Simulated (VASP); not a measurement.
# Ga7FeAs8 (F-43m) in VASP: relaxation of the atoms with PBEsol+U

Aim: the relaxation of the atoms of Ga7FeAs8 with PBEsol+U.

All numbers are computed with VASP 6.6.1; they aren't measurements. Logs are shortened: lines on timing, memory, paths and dates and some standing lists are left out, and cuts for length are marked.

## Step 1: The cell of the first run

Symmetry: F-43m, No. 216, cubic system. The conventional cell has a = 11.307 Å, b = 11.307 Å, c = 11.307 Å, α = 90.00°, β = 90.00°, γ = 90.00°. Fe (site symmetry -43m) has 4 As at 2.45 Å within 3.2 Å. Ga (site symmetry 2mm) has 4 As at 2.45 Å within 3.2 Å. Within 3.2 Å of Ga (site symmetry -43m) lie 4 As at 2.45 Å. As (site symmetry 3m) has 1 Fe at 2.45 Å and 3 Ga at 2.45 Å within 3.2 Å. As (site symmetry 3m) has 4 Ga at 2.45 Å within 3.2 Å.

## Step 2: Relaxation of the atoms, PBEsol+U, collinear spin, ferromagnetic start

The input, INCAR:

```
PREC = Accurate ; ENCUT = 520
EDIFF = 1E-6 ; ISMEAR = 0
SIGMA = 0.05 ; LREAL = Auto
LASPH = True ; NELM = 150
ALGO = Normal ; ISIF = 2
LWAVE = False ; LCHARG = False
ISPIN = 2 ; MAGMOM = 5 0 0 0 0 0 0 0 0 0 0 0 0 0 0 0
LORBIT = 11 ; LMAXMIX = 4
LDAU = True ; LDAUTYPE = 2
LDAUL = 2 -1 -1 ; LDAUU = 4 0 0
LDAUJ = 0 0 0 ; LDAUPRINT = 1
GGA = PS ; IBRION = 2
NSW = 50 ; EDIFFG = -0.03
KPAR = 4
```

The input, KPOINTS:

```
regular mesh
0
Gamma
  3 3 3
```

The input, POSCAR:

```
Ga7FeAs8
1.0
    0.0000000000      5.6537000000      5.6537000000
    5.6537000000      0.0000000000      5.6537000000
    5.6537000000      5.6537000000      0.0000000000
Fe Ga As
1 7 8
Direct
    0.0000000000      0.0000000000      0.0000000000
    0.0000000000      0.0000000000      0.5000000000
    0.0000000000      0.5000000000      0.0000000000
    0.0000000000      0.5000000000      0.5000000000
    0.5000000000      0.0000000000      0.0000000000
    0.5000000000      0.0000000000      0.5000000000
    0.5000000000      0.5000000000      0.0000000000
    0.5000000000      0.5000000000      0.5000000000
    0.1250000000      0.1250000000      0.1250000000
    0.1250000000      0.1250000000      0.6250000000
    0.1250000000      0.6250000000      0.1250000000
    0.1250000000      0.6250000000      0.6250000000
    0.6250000000      0.1250000000      0.1250000000
    0.6250000000      0.1250000000      0.6250000000
    0.6250000000      0.6250000000      0.1250000000
    0.6250000000      0.6250000000      0.6250000000
```

Potentials or basis: VASP PAW PBE potentials, release 64 (Fe, Ga_d, As).

Launch:

```bash
> cat potpaw_PBE.64/Fe/POTCAR potpaw_PBE.64/Ga_d/POTCAR potpaw_PBE.64/As/POTCAR > POTCAR
> mpirun -np 4 vasp_std > vasp.out
```

OUTCAR:

```text
PREC = Accurate
   ENCUT = 520
   EDIFF = 1E-6
   ISMEAR = 0
   LREAL = Auto
   LASPH = True
   NELM = 150
   ISIF = 2
   ISPIN = 2
   LORBIT = 11
   GGA = PS
   IBRION = 2
   NSW = 50
   EDIFFG = -0.03

 ion  position               nearest neighbor table
   1  0.000  0.000  0.000-   9 2.45  10 2.45  11 2.45  13 2.45
   2  0.000  0.000  0.500-   9 2.45  10 2.45  12 2.45  14 2.45
   3  0.000  0.500  0.000-   9 2.45  11 2.45  12 2.45  15 2.45
   4  0.000  0.500  0.500-  10 2.45  11 2.45  12 2.45  16 2.45
   5  0.500  0.000  0.000-   9 2.45  13 2.45  14 2.45  15 2.45
   6  0.500  0.000  0.500-  10 2.45  13 2.45  14 2.45  16 2.45
[... 8 lines left out ...]
  15  0.625  0.625  0.125-   3 2.45   5 2.45   7 2.45   8 2.45
  16  0.625  0.625  0.625-   4 2.45   6 2.45   7 2.45   8 2.45

  LATTYP: Found a face centered cubic cell.
 ALAT       =    11.3074000000

  Lattice vectors:

 A1 = (   0.0000000000,   5.6537000000,   5.6537000000)
 A2 = (   5.6537000000,   0.0000000000,   5.6537000000)
 A3 = (   5.6537000000,   5.6537000000,   0.0000000000)

Analysis of symmetry for initial positions (statically):
=====================================================================
 Subroutine PRICEL returns:
 Original cell was already a primitive cell.

 Routine SETGRP: Setting up the symmetry group for a
 face centered cubic supercell.

 Subroutine GETGRP returns: Found 24 space group operations
 (whereof 24 operations were pure point group operations)
 out of a pool of 48 trial point group operations.

The static configuration has the point symmetry T_d .

Analysis of symmetry for dynamics (positions and initial velocities):
=====================================================================
 Subroutine PRICEL returns:
 Original cell was already a primitive cell.

 Routine SETGRP: Setting up the symmetry group for a
 face centered cubic supercell.

 Subroutine GETGRP returns: Found 24 space group operations
 (whereof 24 operations were pure point group operations)
 out of a pool of 48 trial point group operations.

[... 345 lines left out ...]
  o =  0.0431  v =  0.0000  0.0000  0.0000  0.0000  0.0000  0.0000  0.0000 -0.9971  0.0000  0.0764      0.0000  0.0000  0.0000  0.0000  0.0000  0.0000  0.0000  0.0000  0.0000  0.0000
  o =  0.3694  v =  0.0000  0.0000  0.0000  0.0000  0.0000  1.0000  0.0000  0.0000  0.0000  0.0000      0.0000  0.0000  0.0000  0.0000  0.0000  0.0000  0.0000  0.0000  0.0000  0.0000
  o =  0.3694  v =  0.0000  0.0000  0.0000  0.0000  0.0000  0.0000 -0.5385  0.0000  0.8426  0.0000      0.0000  0.0000  0.0000  0.0000  0.0000  0.0000  0.0000  0.0000  0.0000  0.0000
  o =  0.3694  v =  0.0000  0.0000  0.0000  0.0000  0.0000  0.0000 -0.8426  0.0000 -0.5385 -0.0000      0.0000  0.0000  0.0000  0.0000  0.0000  0.0000  0.0000  0.0000  0.0000  0.0000
  o =  0.9510  v =  0.0000 -0.0000 -0.3588  0.0000  0.9334  0.0000  0.0000  0.0000  0.0000  0.0000      0.0000  0.0000  0.0000  0.0000  0.0000  0.0000  0.0000  0.0000  0.0000  0.0000
  o =  0.9510  v =  0.0000 -0.0000 -0.9334  0.0000 -0.3588  0.0000  0.0000  0.0000  0.0000  0.0000      0.0000  0.0000  0.0000  0.0000  0.0000  0.0000  0.0000  0.0000  0.0000  0.0000
  o =  0.9598  v =  0.0000 -0.8786  0.0000 -0.4776 -0.0000  0.0000  0.0000  0.0000  0.0000  0.0000      0.0000  0.0000  0.0000  0.0000  0.0000  0.0000  0.0000  0.0000  0.0000  0.0000
  o =  0.9598  v =  0.0000  0.4776 -0.0000 -0.8786 -0.0000  0.0000  0.0000  0.0000  0.0000  0.0000      0.0000  0.0000  0.0000  0.0000  0.0000  0.0000  0.0000  0.0000  0.0000  0.0000
  o =  0.9598  v =  1.0000  0.0000  0.0000  0.0000  0.0000  0.0000  0.0000  0.0000  0.0000  0.0000      0.0000  0.0000  0.0000  0.0000  0.0000  0.0000  0.0000  0.0000  0.0000  0.0000

--------------------------------------- Ionic step        4  -------------------------------------------

 number of electron     138.9999967 magnetization       4.7369321

 Free energy of the ion-electron system (eV)
  ---------------------------------------------------
  ext. energy  EPLUGINS =         0.00000000
  ---------------------------------------------------
  free energy    TOTEN  =       -73.72011550 eV

  energy without entropy =      -73.71158272  energy(sigma->0) =      -73.71584911

 E-fermi :   3.6717     XC(G=0):  -9.7514

 val. band max:        3.6074677978   @ k =   0.3333   0.0000   0.0000
 cond. band min:       3.6976221788   @ k =   0.3333   0.3333   0.0000
 fundamental gap:      0.0901543810
 Fermi energy:         3.6717324780

 spin component 1

 k-point     1 :       0.0000    0.0000    0.0000
  band No.  band energies     occupation
      1     -11.2068      1.00000
      2     -11.2068      1.00000
      3     -11.2068      1.00000
      4     -11.1875      1.00000
      5     -11.1635      1.00000
      6     -11.1635      1.00000
[... 325 lines left out ...]
     80       7.4104      0.00000
     81       7.4856      0.00000
 Fermi energy:         3.6717324780

 spin component 2

 k-point     1 :       0.0000    0.0000    0.0000
  band No.  band energies     occupation
      1     -11.2013      1.00000
      2     -11.2013      1.00000
      3     -11.2013      1.00000
      4     -11.1785      1.00000
      5     -11.1508      1.00000
      6     -11.1508      1.00000
[... 325 lines left out ...]
     80       7.4567      0.00000
     81       7.5733      0.00000
 [bands above 81 left out]

------------------------ aborting loop because EDIFF is reached ----------------------------------------

  FORCE on cell =-STRESS in cart. coord.  units (eV):
  Direction    XX          YY          ZZ          XY          YZ          ZX
  --------------------------------------------------------------------------------------
  -------------------------------------------------------------------------------------
  Total        0.6281899      0.6281899      0.6281899     -0.0000000     -0.0000000      0.0000000
  in kB        2.7846671      2.7846671      2.7846671     -0.0000000     -0.0000000      0.0000000
  external PRESSURE =       2.7846671 kB  Pullay stress =       0.0000000 kB
[... 31 lines left out ...]
  FREE ENERGIE OF THE ION-ELECTRON SYSTEM (eV)
  ---------------------------------------------------
  free  energy   TOTEN  =       -73.7201155036 eV

  energy  without entropy=      -73.7115827153  energy(sigma->0) =      -73.71584911

 reached required accuracy - stopping structural energy minimisation

 total charge

# of ion       s       p       d       tot
------------------------------------------
    1        0.448   0.449   5.957   6.855
    2        0.883   0.795   9.993  11.671
    3        0.883   0.795   9.993  11.671
    4        0.883   0.795   9.993  11.671
    5        0.883   0.795   9.993  11.671
    6        0.883   0.795   9.993  11.671
[... 8 lines left out ...]
   15        1.210   1.590   0.031   2.831
   16        1.210   1.590   0.031   2.831
--------------------------------------------------
tot         16.319  18.759  76.158 111.237

 magnetization (x)

# of ion       s       p       d       tot
------------------------------------------
    1        0.036   0.107   3.584   3.727
    2        0.005   0.017   0.004   0.025
    3        0.005   0.017   0.004   0.025
    4        0.005   0.017   0.004   0.025
    5        0.005   0.017   0.004   0.025
    6        0.005   0.017   0.004   0.025
[... 8 lines left out ...]
   15        0.000   0.002   0.000   0.003
   16        0.000   0.002   0.000   0.003
--------------------------------------------------
tot          0.094   0.480   3.620   4.194
```

Wall time 14 min (4 MPI ranks of Intel Xeon Platinum 8488C (Sapphire Rapids), shared host); peak memory 0.82 GiB.

Results:

| Property | Result |
| --- | --- |
| Free energy | -73.7201 eV |
| Energy gained by relaxing | 0.6 meV/atom |
| Ionic steps | 4 |
| Pressure after relaxing | 0.3 GPa |
| Net moment | 4.74 μB per cell |
| Site moments | Fe +3.73; Ga +0.03, +0.00 (each value once); As +0.08, +0.00 (each value once) μB |
| Valence electrons inside the program's atomic spheres | Fe 6.86; Ga 11.67, 11.68 (each value once); As 2.84, 2.83 (each value once) |

Step by step:
| step | energy change (eV) | largest force (eV/Å) | pressure (GPa) |
| --- | --- | --- | --- |
| 1 | 0.0000 | 0.2022 | 0.28 |
| 2 | -0.0069 | 0.1114 | 0.27 |
| 3 | -0.0096 | 0.0301 | 0.28 |
| 4 | -0.0097 | 0.0191 | 0.28 |

Final structure:
```
CELL_PARAMETERS angstrom
0.00000 5.65370 5.65370
5.65370 0.00000 5.65370
5.65370 5.65370 0.00000
ATOMIC_POSITIONS crystal
Fe 0.00000 0.00000 0.00000
Ga 0.00052 0.00052 0.49948
Ga 0.00052 0.49948 0.00052
Ga 0.00052 0.49948 0.49948
Ga 0.49948 0.00052 0.00052
Ga 0.49948 0.00052 0.49948
Ga 0.49948 0.49948 0.00052
Ga 0.50000 0.50000 0.50000
As 0.12397 0.12397 0.12397
As 0.12397 0.12397 0.62809
As 0.12397 0.62809 0.12397
As 0.12492 0.62503 0.62503
As 0.62809 0.12397 0.12397
As 0.62503 0.12492 0.62503
As 0.62503 0.62503 0.12492
As 0.62503 0.62503 0.62503
```

Levels at points of the mesh, in eV from the Fermi level:
Spin up:
```
           k point  band 68  band 69  band 70  band 71  band 72  band 73  band 74  band 75  band 76  band 77
(0.00, 0.00, 0.00)    -0.74    -0.74     0.30     0.30     0.30     0.56     0.99     0.99     0.99     1.34
```
Spin down:
```csv
k point,band 63,band 64,band 65,band 66,band 67,band 68,band 69,band 70,band 71,band 72
"(0.00, 0.00, 0.00)",-1.09,-1.09,-0.41,-0.41,-0.41,0.60,0.62,0.62,0.98,0.98
```

Eigenvalues of the final occupation matrices:
```tsv
site	spin	trace	eigenvalues
site 1 d	1	4.78	0.95 0.95 0.96 0.96 0.96
site 1 d	2	1.19	0.04 0.04 0.37 0.37 0.37
```

Caveat: the PAW data sets were made with another functional, which shifts forces and pressure a little; a cell with one magnetic atom can't hold antiferromagnetic order, which such compounds often take; the U is typed as a test and isn't derived for this compound. The state reached can hang on the start; a lower one may exist.
